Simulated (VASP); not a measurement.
Wanted: the native input for a VASP 6.6.1 run.

* Task: single point
* Functional: HSE06
* Potentials or basis: VASP PAW PBE potentials, release 64 (Se)
* Cutoff: 520 eV
* k mesh: 6 × 6 × 6
* Occupations: fermi-dirac, width 0.1 eV
* Spin: no spin polarisation
* Dipole correction: no
* Grid for exact exchange (PRECFOCK): Normal
* Further INCAR settings: ALGO = Normal; EDIFF = 1e-06; NBANDS = 9
* Share of exact exchange: 0.25
* Screening parameter: 0.2079 1/Å

The system is Se.

```
CELL_PARAMETERS angstrom
2.83072 0.00000 0.00000
0.00000 2.83072 0.00000
0.00000 0.00000 2.83072
ATOMIC_POSITIONS crystal
Se 0.00000 0.00000 0.00000
```

This isn't the form of Se at room conditions, which is trigonal, of chains.

One way to write it, as run:

POSCAR

```
Se
1.0
    2.8307186005      0.0000000000      0.0000000000
    0.0000000000      2.8307186005      0.0000000000
    0.0000000000      0.0000000000      2.8307186005
Se
1
Direct
    0.0000000000      0.0000000000      0.0000000000
```

INCAR.step1

```
SYSTEM = Se
PREC = Accurate ; ENCUT = 520
EDIFF = 1E-5 ; ISMEAR = -1
SIGMA = 0.1 ; LREAL = .FALSE.
LASPH = .TRUE. ; NELM = 60
ALGO = Normal ; ISIF = 2
LWAVE = .TRUE. ; LCHARG = .FALSE.
NBANDS = 9 ; GGA = PE
```

INCAR.step2

```
SYSTEM = Se
PREC = Accurate ; ENCUT = 520
EDIFF = 1E-6 ; ISMEAR = -1
SIGMA = 0.1 ; LREAL = .FALSE.
LASPH = .TRUE. ; NELM = 60
ALGO = Normal ; ISIF = 2
LWAVE = .FALSE. ; LCHARG = .FALSE.
GGA = PE ; LHFCALC = .TRUE.
HFSCREEN = 0.2079 ; PRECFOCK = Normal
NBANDS = 9 ; ISTART = 1
```

KPOINTS

```
regular mesh
0
G
  6 6 6
  0 0 0
```

Potentials or basis: VASP PAW PBE potentials, release 64 (Se).

Launch:

```bash
$ cat potpaw_PBE.64/Se/POTCAR > POTCAR
$ cp INCAR.step1 INCAR
$ mpirun -np 1 vasp_std > vasp.out
$ cp INCAR.step2 INCAR
$ mpirun -np 1 vasp_std > vasp.out
```

It gave:

| Property | Result |
| --- | --- |
| Pressure | -3.9 GPa |
| Band gap on the k mesh | zero (bands 3 and 4 overlap by 7.10 eV) |

Caveat: the k points lie up to 0.37 Å⁻¹ apart, too coarse for converged energies and pressures of a metal; the PAW data sets were made with another functional, which shifts forces and pressure a little.

Wall time 3 min on 1 thread of AMD EPYC 7R13 Processor (Zen 3), on a shared host, peak memory 0.21 GiB.
